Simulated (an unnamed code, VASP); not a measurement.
## Sr in VASP and in the unnamed code

```
Sr
1.0
     3.63520    0.00000    0.00000
    -1.81760    3.94734    0.00000
     0.00000    0.00000    7.19975
Sr
2
Direct
  0.33333 0.66667 0.25000
  0.66667 0.33333 0.75000
```

Change from the starting cell: strain +e along x and -e along y -0.1100, strain +e along z and -e/2 along x and y +0.0467.

Alike in both runs: task single point; functional PBEsol; k mesh 12 × 12 × 8; occupations gaussian, width 0.15 eV; no spin polarisation.

|  | VASP | unnamed code |
| --- | --- | --- |
| version | VASP 6.6.1 | unnamed code |
| potentials or method | VASP PAW PBE potentials, release 64 (Sr_sv) | scalar-relativistic, plane waves, PAW |
| plane-wave cutoff (eV) | 520 | 420 |
| valence electrons in the cell | 20 | 20 |

|  | VASP | unnamed code | unnamed code less VASP |
| --- | --- | --- | --- |
| gap on the k mesh at the Fermi level (eV) | none | none | - |
| pressure (GPa) | 0.5 | 0.5 | -0.01 |
| traceless stress, the component that is largest in VASP (GPa) | 4.37 | 4.36 | -0.011 |
| rms of the force components (eV/Å) | 0.092 | 0.092 | -0.0001 |

VASP's potentials were made for PBE, not for PBEsol. Atom by atom the forces differ by 0.000 eV/Å (rms over components). A gap of «none» marks a metal or a gap that the smearing closes.

Cost of the runs:

- unnamed code: 26 s of wall time on 1 thread of an Arm Neoverse N1, started by `dft run input.yaml --threads 1 --pin off --max-ram 2048MiB --backend cpu --events-out ev --progress --plain --runs-dir out`.

Each run was timed once on a host shared with other jobs, which can slow it. A time includes anything else that the run computed. The unnamed code was a development build.
